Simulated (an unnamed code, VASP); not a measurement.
# One calculation of SiS2, two programs

The input INCAR:

```
SYSTEM = SiS2
ALGO = Normal
EDIFF = 1E-8
ENCUT = 400
GGA = PE
GGA_COMPAT = .False.
ISIF = 2
ISMEAR = -1
LASPH = .True.
LCHARG = .False.
LEFG = .True.
LREAL = .False.
LWAVE = .False.
NBANDS = 25
NELM = 120
PREC = Accurate
SIGMA = 0.01
```

KPOINTS

```
k-points
0
Gamma
  9 9 9
  0 0 0
```

POSCAR

```
SiS2
1.0
   -2.7100000000      2.7100000000      4.3590000000
    2.7100000000     -2.7100000000      4.3590000000
    2.7100000000      2.7100000000     -4.3590000000
Si S
2 4
Direct
    0.0000000000      0.0000000000      0.0000000000
    0.7500000000      0.2500000000      0.5000000000
    0.3750000000      0.3522000000      0.4772000000
    0.6478000000      0.1250000000      0.0228000000
    0.8750000000      0.8978000000      0.5228000000
    0.1022000000      0.6250000000      0.9772000000
```

Input for the unnamed code:

```yaml
crystal:
  lattice:
    - [-2.71, 2.71, 4.359]
    - [2.71, -2.71, 4.359]
    - [2.71, 2.71, -4.359]
  atoms:
    - { symbol: Si, position: [0.0, 0.0, 0.0] }
    - { symbol: Si, position: [0.75, 0.25, 0.5] }
    - { symbol: S, position: [0.375, 0.3522, 0.4772] }
    - { symbol: S, position: [0.6478, 0.125, 0.0228] }
    - { symbol: S, position: [0.875, 0.8978, 0.5228] }
    - { symbol: S, position: [0.1022, 0.625, 0.9772] }
kpoints:
  mp_grid: { grid: [9, 9, 9] }
scf:
  occupations: { method: fermi_dirac, width: 0.01 }
hamiltonian:
  xc: pbe
  pseudopotentials: { kind: paw }
output:
  forces: true
  stress: true
  populations: true
  efg: { quadrupole_moments_barn: { S: -0.0694 }, contact_densities: true }
```

Alike in both runs: task electric field gradients; functional PBE; k mesh 9 × 9 × 9; occupations fermi-dirac, width 0.01 eV; no spin polarisation.

|  | VASP | unnamed code |
| --- | --- | --- |
| version | VASP 6.6.1 | unnamed code |
| potentials or method | VASP PAW PBE potentials, release 64 (Si, S) | plane-wave PAW, scalar-relativistic |
| plane-wave cutoff (eV) | 400 | 420 |
| valence electrons in the cell | 32 | 32 |

VASP gave:

```
gap on the k mesh at the Fermi level (eV)                     : 2.98
pressure (GPa)                                                : 3.2
traceless stress, the component that is largest in VASP (GPa) : -0.31
rms of the force components (eV/Å)                            : 0.093
size of Vzz on the site where it differs most (V/Å²)          : 131.2
```

Q: What did the unnamed code give for the same quantities?

A: gap on the k mesh at the Fermi level (eV): 2.96; pressure (GPa): 3.4; traceless stress, the component that is largest in VASP (GPa): -0.37; rms of the force components (eV/Å): 0.108; size of Vzz on the site where it differs most (V/Å²): 135.8.

Atom by atom the forces differ by 0.015 eV/Å (rms over components). With one functional, cell and mesh, what is left measures potentials, basis and numerics.

Time and hardware:

- unnamed code: 30 s of wall time on 1 thread of an Arm Neoverse V1, started by `dft run input.yaml --threads 1 --pin off --max-ram 3072MiB --backend cpu --events-out ev --progress --plain --runs-dir out`.

Each run was timed once on a host shared with other jobs, which can slow it. A time includes anything else that the run computed. The unnamed code was a development build.
